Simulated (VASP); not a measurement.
# TiC (I4mm) in VASP: a series of runs

TiC is run at these levels: r2SCAN; tasks: single point.

All numbers are computed with VASP 6.6.1; they aren't measurements. Logs are shortened: lines on timing, memory, paths and dates and some standing lists are left out, and cuts for length are marked.

## Step 1: The cell of the first run

Symmetry: I4mm, No. 107, tetragonal system. Conventional cell: a = 3.060 Å, b = 3.060 Å, c = 4.328 Å, α = 90.00°, β = 90.00°, γ = 90.00°. Within 2.5 Å of Ti (site symmetry 4mm) lie 6 C at 1.86 to 2.46 Å. C (site symmetry 4mm) has 6 Ti at 1.86 to 2.46 Å within 2.5 Å.

## Step 2: Single point, r2SCAN

POSCAR

```
TiC
1.0
    0.0000000000      2.1640000000      2.1640000000
    2.1640000000      0.0000000000      2.1640000000
    2.1640000000      2.1640000000      0.0000000000
Ti C
1 1
Direct
    0.0693160813      0.0693160813     -0.0693160813
    0.5000000000      0.5000000000      0.5000000000
```

INCAR.step1

```
SYSTEM = TiC
PREC = Accurate
ENCUT = 520
ISMEAR = 0
SIGMA = 0.15
LREAL = .False.
LASPH = .True.
NELM = 100
NBANDS = 15
GGA = PE
ALGO = Normal
EDIFF = 1E-4
LWAVE = .True.
LCHARG = .False.
```

INCAR.step2

```
SYSTEM = TiC
PREC = Accurate
ENCUT = 520
EDIFF = 1E-7
ISMEAR = 0
SIGMA = 0.15
LREAL = .False.
LASPH = .True.
NELM = 100
ALGO = Normal
ISIF = 2
LWAVE = .False.
LCHARG = .False.
METAGGA = R2SCAN
LMIXTAU = .True.
NBANDS = 15
ISTART = 1
```

KPOINTS

```
regular mesh
0
Gamma
  18 18 18
  0 0 0
```

Potentials or basis: VASP PAW PBE potentials, release 64 (Ti_sv, C).

On the command line:

```sh
cat potpaw_PBE.64/Ti_sv/POTCAR potpaw_PBE.64/C/POTCAR > POTCAR
cp INCAR.step1 INCAR
mpirun -np 1 vasp_std > vasp.out
cp INCAR.step2 INCAR
mpirun -np 1 vasp_std > vasp.out
```

OUTCAR:

```text
SYSTEM = TiC
   PREC = Accurate
   ENCUT = 520
   EDIFF = 1E-7
   ISMEAR = 0
   LREAL = .False.
   LASPH = .True.
   NELM = 100
   ISIF = 2
   METAGGA = R2SCAN
   ISTART = 1

 ion  position               nearest neighbor table
   1  0.069  0.069  0.931-   2 1.86   2 2.18   2 2.18   2 2.18   2 2.18   2 2.46
   2  0.500  0.500  0.500-   1 1.86   1 2.18   1 2.18   1 2.18   1 2.18   1 2.46

  LATTYP: Found a face centered cubic cell.
 ALAT       =     4.3280000000

  Lattice vectors:

 A1 = (   0.0000000000,   2.1640000000,   2.1640000000)
 A2 = (   2.1640000000,   0.0000000000,   2.1640000000)
 A3 = (   2.1640000000,   2.1640000000,   0.0000000000)

Analysis of symmetry for initial positions (statically):
=====================================================================
 Subroutine PRICEL returns:
 Original cell was already a primitive cell.

 Routine SETGRP: Setting up the symmetry group for a
 face centered cubic supercell.

 Subroutine GETGRP returns: Found  8 space group operations
 (whereof  8 operations were pure point group operations)
 out of a pool of 48 trial point group operations.

The static configuration has the point symmetry C_4v.

Analysis of symmetry for dynamics (positions and initial velocities):
=====================================================================
 Subroutine PRICEL returns:
 Original cell was already a primitive cell.

 Routine SETGRP: Setting up the symmetry group for a
 face centered cubic supercell.

 Subroutine GETGRP returns: Found  8 space group operations
 (whereof  8 operations were pure point group operations)
 out of a pool of 48 trial point group operations.

The dynamic configuration has the point symmetry C_4v.

 Subroutine INISYM returns: Found  8 space group operations
 (whereof  8 operations are pure point group operations),
 and found     1 'primitive' translations

----------------------------------------------------------------------------------------

                                     Primitive cell

  volume of cell :      20.2676

  direct lattice vectors                    reciprocal lattice vectors
     0.000000000  2.164000000  2.164000000    -0.231053604  0.231053604  0.231053604
     2.164000000  0.000000000  2.164000000     0.231053604 -0.231053604  0.231053604
     2.164000000  2.164000000  0.000000000     0.231053604  0.231053604 -0.231053604

  length of vectors
     3.060358149  3.060358149  3.060358149     0.400196582  0.400196582  0.400196582

[... 85 lines left out ...]
   NFREE  =      0    steps in history (QN), initial steepest desc. (CG)
   ISIF   =      2    stress and relaxation
   ISYM   =      2    0-nonsym 1-usesym 2-fastsym
   POTIM  = 0.5000    time-step for ionic-motion
   TEBEG  =    0.0;   TEEND  =   0.0 temperature during run
   PSTRESS=    0.0 pullay stress
   NELECT =      16.0000    total number of electrons
   NUPDOWN=      -1.0000    fix difference up-down
   EMIN   =  10.00;   EMAX   =-10.00  energy-range for DOS
   EFERMI =   0.00;   METHOD = LEGACY
   ISMEAR =     0;   SIGMA  =   0.15  broadening in eV -4-tet -1-fermi 0-gaus
   EFERMI_NEDOS =   21; number of points for ismear=-14 and -15
   IALGO  =     38    algorithm
   IMIX   =      4    mixing-type and parameters
     AMIX     =   0.40;   BMIX     =  1.00
     AMIX_MAG =   1.60;   BMIX_MAG =  1.00
  volume/ion in A,a.u.               =      10.13        68.39
  Fermi-wavevector in a.u.,A,eV,Ry     =   1.513030  2.859212 31.147275  2.289260
  Thomas-Fermi vector in A             =   2.622876
   LORBIT       =      0    0 simple, 1 ext, 2 COOP (PROOUT), +10 PAW based schemes
   METAGGA = R2SCAN    functional components
   LHFCALC =     F    Hartree Fock is set to
   AEXX    =    0.0000 exact exchange contribution
   IVDW    =     0    specifies the selected vdW correction
   LEPSILON=     F    determine dielectric tensor
   LRPA    =     F    only Hartree local field effects (RPA)
 non-spin polarized calculation
 Gauss-broadening in eV      SIGMA  =   0.15
  energy-cutoff  :      520.00
  volume of cell :       20.27
 maximum number of plane-waves:       568
   NGX = 11   NGY = 11   NGZ = 11

 number of electron      16.0000001 magnetization

 Free energy of the ion-electron system (eV)
  ---------------------------------------------------
  ext. energy  EPLUGINS =         0.00000000
  ---------------------------------------------------
  free energy    TOTEN  =       -24.41441696 eV

  energy without entropy =      -24.41293282  energy(sigma->0) =      -24.41367489

 E-fermi :   9.4129     XC(G=0): -13.5393

 val. band max:        9.4083757720   @ k =   0.4444   0.3889   0.0000
 cond. band min:       9.4356499946   @ k =   0.2778   0.2222   0.0000
 fundamental gap:      0.0272742226
 Fermi energy:         9.4128766259

 k-point     1 :       0.0000    0.0000    0.0000
  band No.  band energies     occupation
      1     -49.3978      2.00000
      2     -24.4111      2.00000
      3     -24.3877      2.00000
      4     -24.3876      2.00000
      5      -3.6064      2.00000
      6       8.8276      2.00000
      7       8.8602      2.00000
      8       8.8602      2.00000
      9      10.4386      0.00000
     10      11.2989      0.00000
     11      12.9827      0.00000
     12      12.9827      0.00000
     13      14.3501      0.00000
     14      20.3531      0.00000
[... 401 lines left out ...]
      2     -24.8426      2.00000
      3     -24.4544      2.00000
      4     -24.4377      2.00000
      5      -1.0377      2.00000
      6       4.4747      2.00000
      7       6.6632      2.00000
      8       7.0784      2.00000
      9      11.8709      0.00000
     10      12.2950      0.00000
     11      13.3321      0.00000
     12      16.9717      0.00000
     13      17.1781      0.00000
     14      20.4544      0.00000
     15      25.8065      0.00000

 [... further k-points ...]
[... 5 lines left out ...]
  --------------------------------------------------------------------------------------
  -------------------------------------------------------------------------------------
  Total        0.2291067      0.2291067      4.3143267      0.0000000     -0.0000000      0.0000000
  in kB       18.1111761     18.1111761    341.0529804      0.0000000     -0.0000000      0.0000000
  external PRESSURE =     125.7584442 kB  Pullay stress =       0.0000000 kB

 VOLUME and BASIS-vectors are now :
 -----------------------------------------------------------------------------
  energy-cutoff  :      520.00
  volume of cell :       20.27
      direct lattice vectors                 reciprocal lattice vectors
     0.000000000  2.164000000  2.164000000    -0.231053604  0.231053604  0.231053604
     2.164000000  0.000000000  2.164000000     0.231053604 -0.231053604  0.231053604
     2.164000000  2.164000000  0.000000000     0.231053604  0.231053604 -0.231053604

 POSITION                                       TOTAL-FORCE (eV/Angst)
 -----------------------------------------------------------------------------------
      2.16400      2.16400      0.30000         0.000000      0.000000     -3.523014
      2.16400      2.16400      2.16400         0.000000      0.000000      3.523014
 -----------------------------------------------------------------------------------
    total drift:                               -0.000000     -0.000000      0.001529

  FREE ENERGIE OF THE ION-ELECTRON SYSTEM (eV)
  ---------------------------------------------------
  free  energy   TOTEN  =       -24.4144169575 eV

  energy  without entropy=      -24.4129328157  energy(sigma->0) =      -24.41367489
```

Run time: 18 min. Hardware: 1 thread of Oxide Virtual Turin-like, shared host; peak memory 0.23 GiB.

Results:

| Item | Value |
| --- | --- |
| Free energy | -24.4144 eV |
| Pressure | 12.6 GPa |
| Largest force | 3.523 eV/Å |
| Band gap on the k mesh | zero (bands 8 and 9 overlap by 0.79 eV) |

Forces in eV/Å, atoms in the order of the input:
```
Ti   0.000  0.000 -3.523
C    0.000  0.000  3.523
```

Caveat: the cell differs from its parent crystal (all Ti atoms moved -0.300 Å, as atom 1 towards its neighbour atom 2 (C) at 2.164 Å); the stress differs along the axes, from 2 to 34 GPa; the PAW data sets were made with another functional, which shifts forces and pressure a little.

## Step 3: Single point, r2SCAN

POSCAR: that of step 2 with these lines changed.

```diff
@@ -8,3 +8,3 @@
 Direct
-    0.0693160813      0.0693160813     -0.0693160813
+   -0.0519870610     -0.0519870610      0.0519870610
     0.5000000000      0.5000000000      0.5000000000
```

INCAR.step1

```
SYSTEM = TiC
ALGO     = Normal         ! electronic algorithm
EDIFF    = 1E-4           ! SCF threshold, eV
ENCUT    = 520            ! plane-wave cutoff, eV
GGA      = PE             ! functional
ISMEAR   = 0              ! smearing method
LASPH    = .True.         ! aspherical terms in the spheres
LCHARG   = .False.        ! write CHGCAR
LREAL    = .False.        ! projectors in reciprocal space
LWAVE    = .True.         ! write WAVECAR
NBANDS   = 15             ! bands
NELM     = 100            ! most SCF steps
PREC     = Accurate       ! precision mode
SIGMA    = 0.15           ! smearing width, eV
```

INCAR.step2

```
SYSTEM = TiC
ALGO     = Normal         ! electronic algorithm
EDIFF    = 1E-6           ! SCF threshold, eV
ENCUT    = 520            ! plane-wave cutoff, eV
ISIF     = 2              ! what is computed and relaxed
ISMEAR   = 0              ! smearing method
ISTART   = 1            
LASPH    = .True.         ! aspherical terms in the spheres
LCHARG   = .False.        ! write CHGCAR
LMIXTAU  = .True.       
LREAL    = .False.        ! projectors in reciprocal space
LWAVE    = .False.        ! write WAVECAR
METAGGA  = R2SCAN         ! meta-GGA
NBANDS   = 15             ! bands
NELM     = 100            ! most SCF steps
PREC     = Accurate       ! precision mode
SIGMA    = 0.15           ! smearing width, eV
```

KPOINTS

```
k-points
0
Gamma
  18 18 18
  0 0 0
```

Potentials or basis: VASP PAW PBE potentials, release 64 (Ti_sv, C).

On the command line:

```sh
cat potpaw_PBE.64/Ti_sv/POTCAR potpaw_PBE.64/C/POTCAR > POTCAR
cp INCAR.step1 INCAR
mpirun -np 1 vasp_std > vasp.out
cp INCAR.step2 INCAR
mpirun -np 1 vasp_std > vasp.out
```

Wall time 15 min (1 thread of Oxide Virtual Turin-like, shared host); peak memory 0.23 GiB.

It converged, with:

* Free energy: -24.6315 eV
* Pressure: 7.2 GPa
* Largest force: 2.317 eV/Å
* Band gap on the k mesh: zero (bands 8 and 9 overlap by 1.06 eV)

Forces in eV/Å, atoms in the order of the input:
```
Ti   0.000  0.000  2.317
C    0.000  0.000 -2.317
```

Stress tensor (GPa, compression positive):
```
 1.52  0.00  0.00
 0.00  1.52  0.00
 0.00  0.00 18.66
```

Levels at points of the mesh, in eV from the Fermi level:
```csv
k point,band 4,band 5,band 6,band 7,band 8,band 9,band 10,band 11,band 12,band 13
"(0.00, 0.00, 0.00)",-33.95,-13.18,-0.24,-0.24,-0.19,0.87,1.73,2.89,2.89,3.97
"(0.50, 0.00, 0.00)",-34.01,-9.75,-6.08,-3.11,-3.05,3.04,3.15,4.39,7.22,8.19
"(0.50, 0.50, 0.00)",-34.13,-10.90,-3.50,-1.55,-0.17,-0.17,2.77,3.76,3.76,5.50
"(0.00, 0.50, 0.50)",-34.12,-10.89,-3.72,-2.58,-0.49,1.07,3.29,3.75,3.76,5.95
```

Caveat: the cell differs from its parent crystal (all Ti atoms moved +0.225 Å, as atom 1 towards its neighbour atom 2 (C) at 2.164 Å); the stress differs along the axes, from 2 to 19 GPa; the PAW data sets were made with another functional, which shifts forces and pressure a little.

[end of part 1 of 2]

The gap in the log of VASP goes by the Fermi energy; the results here count the filled bands.